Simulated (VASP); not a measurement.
# Al2Ni in VASP: a series of runs

Runs on Al2Ni. Level: PBE. Tasks: relaxation of cell and atoms, single point.

All numbers are computed with VASP 6.6.1; they aren't measurements. Logs are shortened: lines on timing, memory, paths and dates and some standing lists are left out, and cuts for length are marked.

**1. The cell of the first run**

The structure is trigonal, space group P-3m1 (No. 164). The conventional cell has a = 2.819 Å, b = 2.819 Å, c = 6.044 Å, α = 90.00°, β = 90.00°, γ = 120.00°. Al (site symmetry 3m) has 3 Ni at 2.48 Å and 9 Al at 2.81 to 2.82 Å within 3.3 Å. Within 3.3 Å of Ni (site symmetry -3m) lie 6 Al at 2.48 Å and 6 Ni at 2.82 Å.

**2. Relaxation of cell and atoms, PBE**

The input, INCAR:

```
SYSTEM = Al2Ni
PREC = Accurate ; ENCUT = 600
EDIFF = 1E-6 ; ISMEAR = 0
SIGMA = 0.1 ; LREAL = .FALSE.
LASPH = .TRUE. ; NELM = 60
ALGO = Fast ; ISIF = 3
LWAVE = .FALSE. ; LCHARG = .FALSE.
GGA = PE ; IBRION = 2
NSW = 100 ; EDIFFG = -0.01
```

The input, KPOINTS:

```
regular mesh
0
G
  18 18 8
  0 0 0
```

The input, POSCAR:

```
Al2Ni
1.0
    2.8190559437      0.0000000000      0.0000000000
   -1.4095279718      2.4413740619      0.0000000000
    0.0000000000      0.0000000000      6.0438254716
Al Ni
2 1
Direct
    0.3333333333      0.6666666667      0.6895885876
    0.6666666667      0.3333333333      0.3104114124
    0.0000000000      0.0000000000      0.0000000000
```

Potentials or basis: VASP PAW PBE potentials, release 64 (Al, Ni).

Started as:

```sh
> cat potpaw_PBE.64/Al/POTCAR potpaw_PBE.64/Ni/POTCAR > POTCAR
> mpirun -np 1 vasp_std > vasp.out
```

OUTCAR:

```text
SYSTEM = Al2Ni
   PREC = Accurate
   ENCUT = 600
   EDIFF = 1E-6
   ISMEAR = 0
   LREAL = .FALSE.
   LASPH = .TRUE.
   NELM = 60
   ISIF = 3
   GGA = PE
   IBRION = 2
   NSW = 100
   EDIFFG = -0.01

 ion  position               nearest neighbor table
   1  0.333  0.667  0.690-   3 2.48   3 2.48   3 2.48   2 2.81   2 2.81   2 2.81
   2  0.667  0.333  0.310-   3 2.48   3 2.48   3 2.48   1 2.81   1 2.81   1 2.81
   3  0.000  0.000  0.000-   1 2.48   2 2.48   1 2.48   2 2.48   2 2.48   1 2.48

  LATTYP: Found a hexagonal cell.
 ALAT       =     2.8190559437
 C/A-ratio  =     2.1439182451

  Lattice vectors:

 A1 = (   2.8190559437,   0.0000000000,   0.0000000000)
 A2 = (  -1.4095279718,   2.4413740619,   0.0000000000)
 A3 = (   0.0000000000,   0.0000000000,   6.0438254716)

Analysis of symmetry for initial positions (statically):
=====================================================================
 Subroutine PRICEL returns:
 Original cell was already a primitive cell.

 Routine SETGRP: Setting up the symmetry group for a
 hexagonal supercell.

 Subroutine GETGRP returns: Found 12 space group operations
 (whereof 12 operations were pure point group operations)
 out of a pool of 24 trial point group operations.

The static configuration has the point symmetry D_3d.

Analysis of symmetry for dynamics (positions and initial velocities):
=====================================================================
 Subroutine PRICEL returns:
 Original cell was already a primitive cell.

 Routine SETGRP: Setting up the symmetry group for a
 hexagonal supercell.

 Subroutine GETGRP returns: Found 12 space group operations
 (whereof 12 operations were pure point group operations)
 out of a pool of 24 trial point group operations.

The dynamic configuration has the point symmetry D_3d.

 Subroutine INISYM returns: Found 12 space group operations
 (whereof 12 operations are pure point group operations),
 and found     1 'primitive' translations

----------------------------------------------------------------------------------------

                                     Primitive cell

  volume of cell :      41.5958

  direct lattice vectors                    reciprocal lattice vectors
     2.819055944  0.000000000  0.000000000     0.354728682  0.204802700  0.000000000
    -1.409527972  2.441374062  0.000000000     0.000000000  0.409605400  0.000000000
     0.000000000  0.000000000  6.043825472     0.000000000  0.000000000  0.165458120

  length of vectors
     2.819055944  2.819055944  6.043825472     0.409605400  0.409605400  0.165458120

  position of ions in fractional coordinates (direct lattice)
     0.333333333  0.666666667  0.689588588
     0.666666667  0.333333333  0.310411412
     0.000000000  0.000000000  0.000000000

  ion indices of the primitive-cell ions
   primitive index   ion index
                 1           1
                 2           2
                 3           3

----------------------------------------------------------------------------------------

 KPOINTS: regular mesh

Automatic generation of k-mesh.
 Grid dimensions read from file:
 generate k-points for:   18   18    8

 Generating k-lattice:

  Cartesian coordinates                     Fractional coordinates (reciprocal lattice)
     0.019707149  0.011377928  0.000000000     0.055555556  0.000000000  0.000000000
     0.000000000  0.022755856  0.000000000     0.000000000  0.055555556  0.000000000
     0.000000000  0.000000000  0.020682265     0.000000000  0.000000000  0.125000000

  Length of vectors
     0.022755856  0.022755856  0.020682265

  Shift w.r.t. Gamma in fractional coordinates (k-lattice)
     0.000000000  0.000000000  0.000000000

 Subroutine IBZKPT returns following result:
 ===========================================

 Found    266 irreducible k-points:

 Following reciprocal coordinates:
            Coordinates               Weight
  0.000000  0.000000  0.000000      1.000000
  0.055556  0.000000  0.000000      6.000000
  0.111111  0.000000  0.000000      6.000000
  0.166667 -0.000000  0.000000      6.000000
  0.222222 -0.000000  0.000000      6.000000
  0.277778  0.000000  0.000000      6.000000
[... 16 lines left out ...]
  0.333333  0.111111  0.000000     12.000000
  0.388889  0.111111  0.000000     12.000000
 [... further k-points ...]
   k-points           NKPTS =    266   k-points in BZ     NKDIM =    266   number of bands    NBANDS=     12
   number of dos      NEDOS =    301   number of ions     NIONS =      3
   total plane-waves  NPLWV =  27648
   dimension x,y,z NGX =    24 NGY =   24 NGZ =   48
   dimension x,y,z NGXF=    48 NGYF=   48 NGZF=   96
   ions per type =               2   1
   NGX,Y,Z   is equivalent  to a cutoff of  14.15, 14.15, 13.20 a.u.
   NGXF,Y,Z  is equivalent  to a cutoff of  28.31, 28.31, 26.41 a.u.
 SYSTEM =  Al2Ni
   PREC   = accura    normal or accurate (medium, high low for compatibility)
   ISTART =      0    job   : 0-new  1-cont  2-samecut
   ICHARG =      2    charge: 1-file 2-atom 10-const
   ISPIN  =      1    spin polarized calculation?
   LNONCOLLINEAR =      F non collinear calculations
   LSORBIT =      F    spin-orbit coupling
   LASPH  =      T    aspherical Exc in radial PAW
   ENCUT  =  600.0 eV  44.10 Ry    6.64 a.u.   5.63  5.63 12.07*2*pi/ulx,y,z
   NELM   =     60;   NELMIN=  2; NELMDL= -5     # of ELM steps
   EDIFF  = 0.1E-05   stopping-criterion for ELM
   LREAL  =      F    real-space projection
   EDIFFG = -.1E-01   stopping-criterion for IOM
   NSW    =    100    number of steps for IOM
   IBRION =      2    ionic relax: 0-MD 1-quasi-New 2-CG
   NFREE  =      1    steps in history (QN), initial steepest desc. (CG)
   ISIF   =      3    stress and relaxation
   ISYM   =      2    0-nonsym 1-usesym 2-fastsym
   POTIM  = 0.5000    time-step for ionic-motion
   TEBEG  =    0.0;   TEEND  =   0.0 temperature during run
   PSTRESS=    0.0 pullay stress
   NELECT =      16.0000    total number of electrons
   NUPDOWN=      -1.0000    fix difference up-down
   EMIN   =  10.00;   EMAX   =-10.00  energy-range for DOS
   EFERMI =   0.00;   METHOD = LEGACY
   ISMEAR =     0;   SIGMA  =   0.10  broadening in eV -4-tet -1-fermi 0-gaus
   EFERMI_NEDOS =   21; number of points for ismear=-14 and -15
   IALGO  =     68    algorithm
   IMIX   =      4    mixing-type and parameters
     AMIX     =   0.40;   BMIX     =  1.00
     AMIX_MAG =   1.60;   BMIX_MAG =  1.00
  volume/ion in A,a.u.               =      13.87        93.57
  Fermi-wavevector in a.u.,A,eV,Ry     =   1.190597  2.249902 19.286553  1.417522
  Thomas-Fermi vector in A             =   2.326678
   LORBIT       =      0    0 simple, 1 ext, 2 COOP (PROOUT), +10 PAW based schemes
   GGA     = PE    functional components
   LHFCALC =     F    Hartree Fock is set to
   AEXX    =    0.0000 exact exchange contribution
   IVDW    =     0    specifies the selected vdW correction
   LEPSILON=     F    determine dielectric tensor
   LRPA    =     F    only Hartree local field effects (RPA)
 conjugate gradient relaxation of ions
 non-spin polarized calculation
 RMM-DIIS sequential band-by-band and
 Gauss-broadening in eV      SIGMA  =   0.10
  energy-cutoff  :      600.00
  volume of cell :       41.60
 maximum number of plane-waves:      1429
 NGX is ok and might be reduce to    24
   NGX = 11   NGY = 11   NGZ = 25

--------------------------------------- Ionic step        1  -------------------------------------------

 number of electron      16.0000001 magnetization

 Free energy of the ion-electron system (eV)
  ---------------------------------------------------
  ext. energy  EPLUGINS =         0.00000000
  ---------------------------------------------------
  free energy    TOTEN  =       -13.88687886 eV

  energy without entropy =      -13.87988126  energy(sigma->0) =      -13.88338006

------------------------ aborting loop because EDIFF is reached ----------------------------------------

  FORCE on cell =-STRESS in cart. coord.  units (eV):
  Direction    XX          YY          ZZ          XY          YZ          ZX
  --------------------------------------------------------------------------------------
  -------------------------------------------------------------------------------------
  Total       -0.1668164     -0.1668164      0.4317881     -0.0000000      0.0000000      0.0000000
  in kB       -6.4253889     -6.4253889     16.6314960     -0.0000000      0.0000000      0.0000000
  external PRESSURE =       1.2602394 kB  Pullay stress =       0.0000000 kB

 VOLUME and BASIS-vectors are now :
 -----------------------------------------------------------------------------
  energy-cutoff  :      600.00
  volume of cell :       41.60
      direct lattice vectors                 reciprocal lattice vectors
     2.819055944  0.000000000  0.000000000     0.354728682  0.204802700  0.000000000
    -1.409527972  2.441374062  0.000000000     0.000000000  0.409605400  0.000000000
     0.000000000  0.000000000  6.043825472     0.000000000  0.000000000  0.165458120
[... 149 lines left out ...]
 POSITION                                       TOTAL-FORCE (eV/Angst)
 -----------------------------------------------------------------------------------
     -0.00000      1.62119      4.21860         0.000000     -0.000000      0.003281
      1.40399      0.81060      1.87573        -0.000000      0.000000     -0.003281
      0.00000     -0.00000      0.00000        -0.000000      0.000000      0.000000
 -----------------------------------------------------------------------------------
    total drift:                                0.000000      0.000000     -0.000000

  FREE ENERGIE OF THE ION-ELECTRON SYSTEM (eV)
  ---------------------------------------------------
  free  energy   TOTEN  =       -13.8924213376 eV

  energy  without entropy=      -13.8855472553  energy(sigma->0) =      -13.88898430

--------------------------------------- Ionic step        6  -------------------------------------------

 number of electron      16.0000004 magnetization

 Free energy of the ion-electron system (eV)
  ---------------------------------------------------
  ext. energy  EPLUGINS =         0.00000000
  ---------------------------------------------------
  free energy    TOTEN  =       -13.89242146 eV

  energy without entropy =      -13.88554965  energy(sigma->0) =      -13.88898556

 E-fermi :   8.6675     XC(G=0): -11.1687

 val. band max:        8.6571356384   @ k =   0.2778   0.2222   0.0000
 cond. band min:       8.6733922720   @ k =   0.3889   0.2222   0.2500
 fundamental gap:      0.0162566336
 Fermi energy:         8.6675297641

 k-point     1 :       0.0000    0.0000    0.0000
  band No.  band energies     occupation
      1      -2.2084      2.00000
      2       1.3646      2.00000
      3       2.4180      2.00000
      4       6.1785      2.00000
      5       6.9167      2.00000
      6       6.9167      2.00000
      7       7.2297      2.00000
      8       7.2297      2.00000
      9      12.9744      0.00000
     10      15.3520      0.00000
     11      20.5337      0.00000
     12      20.5337      0.00000

 k-point     2 :       0.0556    0.0000    0.0000
  band No.  band energies     occupation
      1      -2.1307      2.00000
      2       1.4305      2.00000
      3       2.4966      2.00000
      4       6.1959      2.00000
      5       6.8877      2.00000
      6       6.9428      2.00000
      7       7.2091      2.00000
      8       7.2234      2.00000
      9      13.0648      0.00000
     10      15.3878      0.00000
     11      19.0346      0.00000
     12      19.6000      0.00000
[... 316 lines left out ...]
 k-point    24 :       0.3889    0.1111    0.0000
  band No.  band energies     occupation
      1       2.7429      2.00000
      2       4.6436      2.00000
      3       5.0193      2.00000
      4       5.8880      2.00000
      5       6.5424      2.00000
      6       7.2149      2.00000
      7       7.3582      2.00000
      8       7.8210      2.00000
      9       8.6069      1.60846
     10      10.7153      0.00000
     11      11.5330      0.00000
     12      12.8737      0.00000

 [... further k-points ...]

------------------------ aborting loop because EDIFF is reached ----------------------------------------

  FORCE on cell =-STRESS in cart. coord.  units (eV):
  Direction    XX          YY          ZZ          XY          YZ          ZX
  --------------------------------------------------------------------------------------
  -------------------------------------------------------------------------------------
  Total        0.0217857      0.0217857      0.0045356      0.0000000     -0.0000000     -0.0000000
  in kB        0.8386364      0.8386364      0.1745976      0.0000000     -0.0000000     -0.0000000
  external PRESSURE =       0.6172901 kB  Pullay stress =       0.0000000 kB

 VOLUME and BASIS-vectors are now :
 -----------------------------------------------------------------------------
  energy-cutoff  :      600.00
  volume of cell :       41.62
      direct lattice vectors                 reciprocal lattice vectors
     2.808009395 -0.000000000  0.000000000     0.356124165  0.205608382 -0.000000000
    -1.404004697  2.431807470 -0.000000000     0.000000000  0.411216765  0.000000000
     0.000000000 -0.000000000  6.095086681    -0.000000000 -0.000000000  0.164066576

 POSITION                                       TOTAL-FORCE (eV/Angst)
 -----------------------------------------------------------------------------------
     -0.00000      1.62120      4.21892         0.000000     -0.000000      0.006408
      1.40400      0.81060      1.87617        -0.000000      0.000000     -0.006408
      0.00000      0.00000      0.00000         0.000000      0.000000      0.000000
 -----------------------------------------------------------------------------------
    total drift:                               -0.000000     -0.000000      0.000000

  FREE ENERGIE OF THE ION-ELECTRON SYSTEM (eV)
  ---------------------------------------------------
  free  energy   TOTEN  =       -13.8924214646 eV

  energy  without entropy=      -13.8855496529  energy(sigma->0) =      -13.88898556

 reached required accuracy - stopping structural energy minimisation
```

Wall time 2.8 min (1 thread of Intel Xeon 6975P-C (Granite Rapids), shared host); peak memory 0.31 GiB.

Results:

* Free energy: -13.8924 eV
* Relaxed volume: 13.87 Å³/atom
* Relaxed cell: a = 2.808 Å, b = 2.808 Å, c = 6.095 Å, α = 90.00°, β = 90.00°, γ = 120.00°
* Space group after relaxing (to 0.1 Å): P-3m1 (No. 164)
* Energy gained by relaxing: 1.8 meV/atom
* Ionic steps: 6
* Pressure after relaxing: 0.1 GPa
* Largest force after relaxing: 0.006 eV/Å
* Band gap on the k mesh: zero (bands 8 and 9 overlap by 1.34 eV)

Forces in eV/Å, atoms in the order of the input:
```
Al   0.000  0.000  0.006
Al   0.000  0.000 -0.006
Ni   0.000  0.000  0.000
```

Step by step:
```tsv
step	energy change (eV)	largest force (eV/Å)	pressure (GPa)	volume (Å³)
1	0.0000	0.1946	0.13	41.60
2	-0.0049	0.0847	-0.23	41.66
3	-0.0054	0.0444	-0.19	41.68
4	-0.0054	0.0410	-0.13	41.69
5	-0.0055	0.0033	0.16	41.61
6	-0.0055	0.0064	0.06	41.62
```

Final structure:
```
Al Ni
1.0
     2.80801    0.00000    0.00000
    -1.40400    2.43181    0.00000
     0.00000    0.00000    6.09509
Al Ni
2 1
Direct
  0.33333 0.66667 0.69218
  0.66667 0.33333 0.30782
  0.00000 0.00000 0.00000
```

[end of part 1 of 2]
